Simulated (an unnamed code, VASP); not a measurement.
# Two plane-wave programs on BN

Contents of POSCAR:

```
BN
1.0
    0.0000000000      1.8048254650      1.8770184836
    1.8048254650      0.0000000000      1.8770184836
    1.8048254650      1.8048254650      0.0000000000
B N
1 1
Direct
    0.0000000000      0.0000000000      0.0000000000
    0.2500000000      0.2500000000      0.2500000000
```

INCAR.step1

```
PREC     = Accurate       # precision mode
ENCUT    = 520            # plane-wave cutoff, eV
ISMEAR   = 0              # smearing method
SIGMA    = 0.01           # smearing width, eV
LREAL    = F              # projectors in reciprocal space
LASPH    = T              # aspherical terms in the spheres
NELM     = 80             # most SCF steps
NBANDS   = 11             # bands
GGA      = PE             # functional
ALGO     = Normal         # electronic algorithm
EDIFF    = 1E-4           # SCF threshold, eV
LWAVE    = T              # write WAVECAR
LCHARG   = F              # write CHGCAR
```

The input INCAR.step2:

```
PREC     = Accurate       # precision mode
ENCUT    = 520            # plane-wave cutoff, eV
EDIFF    = 1E-6           # SCF threshold, eV
ISMEAR   = 0              # smearing method
SIGMA    = 0.01           # smearing width, eV
LREAL    = F              # projectors in reciprocal space
LASPH    = T              # aspherical terms in the spheres
NELM     = 80             # most SCF steps
ALGO     = Normal         # electronic algorithm
ISIF     = 2              # what is computed and relaxed
LWAVE    = F              # write WAVECAR
LCHARG   = F              # write CHGCAR
METAGGA  = R2SCAN         # meta-GGA
LMIXTAU  = T            
NBANDS   = 11             # bands
ISTART   = 1
```

File KPOINTS:

```
Automatic mesh
0
Gamma
  12 12 12
```

Input for the unnamed code:

```yaml
crystal:
  lattice:
    - [0.0, 1.804825465, 1.8770184836]
    - [1.804825465, 0.0, 1.8770184836]
    - [1.804825465, 1.804825465, 0.0]
  atoms:
    - { symbol: B, position: [0.0, 0.0, 0.0] }
    - { symbol: "N", position: [0.25, 0.25, 0.25] }
kpoints:
  mp_grid: { grid: [12, 12, 12] }
  band_path:
    path:
      - [0.0, 0.0, 0.0]
      - [-0.5, -0.5, 0.0]
      - [-0.375, -0.375, 0.25]
      - [-0.375, 0.0, 0.375]
      - [0.0, 0.0, 0.5]
      - [-0.5, -0.25, 0.25]
      - [0.0, 0.5, 0.5]
    npoints: 1
hamiltonian:
  xc: r2scan
scf:
  occupations: { method: fixed }
  n_extra_bands: 4
output:
  forces: true
  stress: true
  eigenvalues: true
```

Change from the starting cell: uniaxial z strain +4.0%.

Alike in both runs: task single point; functional r2SCAN; k mesh 12 × 12 × 12; no spin polarisation.

|  | VASP | unnamed code |
| --- | --- | --- |
| version | VASP 6.6.1 | unnamed code |
| potentials or method | VASP PAW PBE potentials, release 64 (B, N) | plane waves, PAW |
| plane-wave cutoff (eV) | 520 | 500 |
| occupations | gaussian, width 0.01 eV | fixed |
| valence electrons in the cell | 8 | 8 |

The unnamed code gave:

```
gap on the k mesh at the Fermi level (eV)                     : 4.60
pressure (GPa)                                                : -14.3
traceless stress, the component that is largest in VASP (GPa) : -17.20
```

Task: What did VASP give for the same quantities?

Result: gap on the k mesh at the Fermi level (eV): 4.58; pressure (GPa): -13.3; traceless stress, the component that is largest in VASP (GPa): -17.16.

VASP's potentials were made for PBE, not for r2SCAN.

Run times:

|  | unnamed code | VASP |
| --- | --- | --- |
| wall time | 1.8 s | not given |
| run on | 2 threads | 1 core |
| processor | AMD EPYC 7R13 (Zen 3) | AMD EPYC 9R45 (Zen 5) |
| launch command | `dft run input.yaml --threads 2 --pin off --max-ram 29491MiB --backend cpu --events-out ev --progress --plain --runs-dir out` | `mpirun -np 1 vasp_std > vasp.out` |

Each time is that of a single run on a host shared with other jobs, which can slow it. A run may also have computed things that aren't shown. The unnamed code was a development build.
